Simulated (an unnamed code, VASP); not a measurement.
**InSb: VASP beside the unnamed code**

POSCAR

```
InSb
1.0
    0.0000000000      3.3200000000      3.3200000000
    3.3200000000      0.0000000000      3.3200000000
    3.3200000000      3.3200000000      0.0000000000
In Sb
1 1
Direct
    0.0052170205      0.0052170205      0.0052170205
    0.2500000000      0.2500000000      0.2500000000
```

INCAR.step1

```
PREC     = Accurate       # precision mode
ENCUT    = 520            # plane-wave cutoff, eV
EDIFF    = 1E-5           # SCF threshold, eV
ISMEAR   = -1             # smearing method
SIGMA    = 0.05           # smearing width, eV
LREAL    = F              # projectors in reciprocal space
LASPH    = T              # aspherical terms in the spheres
NELM     = 60             # most SCF steps
ALGO     = Normal         # electronic algorithm
ISIF     = 2              # what is computed and relaxed
LWAVE    = T              # write WAVECAR
LCHARG   = F              # write CHGCAR
NBANDS   = 16             # bands
GGA      = PE             # functional
```

Contents of INCAR.step2:

```
PREC     = Accurate       # precision mode
ENCUT    = 520            # plane-wave cutoff, eV
EDIFF    = 1E-7           # SCF threshold, eV
ISMEAR   = -1             # smearing method
SIGMA    = 0.05           # smearing width, eV
LREAL    = F              # projectors in reciprocal space
LASPH    = T              # aspherical terms in the spheres
NELM     = 60             # most SCF steps
ALGO     = Normal         # electronic algorithm
ISIF     = 2              # what is computed and relaxed
LWAVE    = F              # write WAVECAR
LCHARG   = F              # write CHGCAR
GGA      = PE             # functional
LHFCALC  = T              # exact exchange
HFSCREEN = 0.2079         # screening, 1/A
PRECFOCK = Normal       
NBANDS   = 16             # bands
ISTART   = 1
```

File KPOINTS:

```
regular mesh
0
Gamma
  4 4 4
```

Input for the unnamed code:

```yaml
crystal:
  lattice:
    - [0.0, 3.32, 3.32]
    - [3.32, 0.0, 3.32]
    - [3.32, 3.32, 0.0]
  atoms:
    - { symbol: In, position: [0.0052170205, 0.0052170205, 0.0052170205] }
    - { symbol: Sb, position: [0.25, 0.25, 0.25] }
kpoints:
  mp_grid: { grid: [4, 4, 4] }
hamiltonian:
  xc: hse06
  pseudopotentials: { kind: paw }
scf:
  occupations: { method: fermi_dirac, width: 0.05 }
output:
  forces: true
  stress: true
  eigenvalues: true
basis:
  ecutwfc: 560
```

Alike in both runs: task single point; functional HSE06; k mesh 4 × 4 × 4; occupations fermi-dirac, width 0.05 eV; no spin polarisation.

|  | VASP | unnamed code |
| --- | --- | --- |
| version | VASP 6.6.1 | unnamed-code development build |
| potentials or method | VASP PAW PBE potentials, release 64 (In_d, Sb), cutoff 520 eV | plane waves, PAW datasets (generated soft set 1) |
| valence electrons in the cell | 18 | 28 |

|  | VASP | unnamed code | unnamed code less VASP |
| --- | --- | --- | --- |
| rms of the force components (eV/Å) | 0.214 | 0.215 | +0.0013 |

Atom by atom the forces differ by 0.001 eV/Å (rms over components). The functional is the same, so the differences come from potentials, cutoffs and numerics. VASP's potentials hold 18 valence electrons a cell and the unnamed code's 28, so a difference there can come from the potentials and not from the codes. The unnamed code's warnings: filled band counts differ across k points, stress exchange threshold loose, stress scf threshold loose.

The k mesh is coarse, so the values compare programs but aren't converged. Neither program's run includes spin-orbit coupling.

The command was `mpirun -np 1 vasp_std > vasp.out`.
